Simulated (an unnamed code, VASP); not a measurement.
**ZnS: VASP beside the unnamed code**

```
CELL_PARAMETERS angstrom
0.00000 2.70465 2.70465
2.70465 0.00000 2.70465
2.70465 2.70465 0.00000
ATOMIC_POSITIONS crystal
Zn 0.04160 0.04160 0.84076
S 0.75000 0.75000 0.75000
```

Alike in both runs: task single point; functional r2SCAN; k mesh 8 × 8 × 8; occupations gaussian, width 0.05 eV; no spin polarisation.

|  | VASP | unnamed code |
| --- | --- | --- |
| version | VASP 6.6.1 | unnamed code |
| potentials or method | VASP PAW PBE potentials, release 64 (Zn, S) | scalar-relativistic, plane waves, PAW |
| plane-wave cutoff (eV) | 520 | 500 |
| valence electrons in the cell | 18 | 18 |

```csv
,VASP,unnamed code,unnamed code less VASP
gap on the k mesh at the Fermi level (eV),2.75,2.74,-0.009
least direct gap on the mesh (eV),2.75,2.74,-0.009
pressure (GPa),3.3,3.2,-0.07
"traceless stress, the component that is largest in VASP (GPa)",3.56,3.52,-0.044
rms of the force components (eV/Å),0.723,0.712,-0.0110
```

VASP's potentials were made for PBE, not for r2SCAN. Atom by atom the forces differ by 0.011 eV/Å (rms over components).

Cost of the runs:

|  | VASP | unnamed code |
| --- | --- | --- |
| wall time | not given | 27 s |
| run on | 1 core | 1 thread |
| processor | Intel Xeon 8259CL | Arm Neoverse V1 |
| launch command | `mpirun -np 1 vasp_std > vasp.out` | `dft run input.yaml --threads 1 --pin off --max-ram 2560MiB --backend cpu --events-out ev --progress --plain --runs-dir out` |

Each run was timed once on a host shared with other jobs, which can slow it. A time includes anything else that the run computed. The unnamed code was a development build. These times show the scale of the cost.
